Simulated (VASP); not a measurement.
# Ge: single point with r2SCAN

Crystal: Ge.

```
Ge
1.0
     0.00000    2.71771    2.71771
     2.71771    0.00000    2.71771
     2.71771    2.71771    0.00000
Ge
2
Direct
  0.50000 0.50000 0.50000
  0.75000 0.75000 0.75000
```

* Program: VASP 6.6.1
* Task: single point
* Functional: r2SCAN
* Potentials or basis: VASP PAW PBE potentials, release 64 (Ge_d)
* Cutoff: 550 eV
* k mesh: 9 × 9 × 9
* Occupations: fermi-dirac, width 0.05 eV
* Spin: no spin polarisation
* Dipole correction: no
* Further INCAR settings: ALGO = Normal; EDIFF = 1e-06; NBANDS = 21

```yaml
Pressure: 12.7 GPa
Band_gap_on_the_k_mesh: 0.62 eV (least direct gap 1.61 eV)
```

Levels at points of the mesh, in eV from the valence-band top:
| k point | band 11 | band 12 | band 13 | band 14 | band 15 | band 16 | band 17 | band 18 |
| --- | --- | --- | --- | --- | --- | --- | --- | --- |
| (0.00, 0.00, 0.00) | -14.32 | 0.00 | 0.00 | 0.00 | 1.61 | 2.74 | 2.74 | 2.74 |

Wall time 2 min on 1 thread of Intel Xeon 8481C (shared host), peak memory 0.18 GiB.

Caveat: the cell stands under pressure; the PAW data sets were made with another functional, which shifts forces and pressure a little; an odd mesh through Γ misses points on the zone boundary, where band edges can lie.
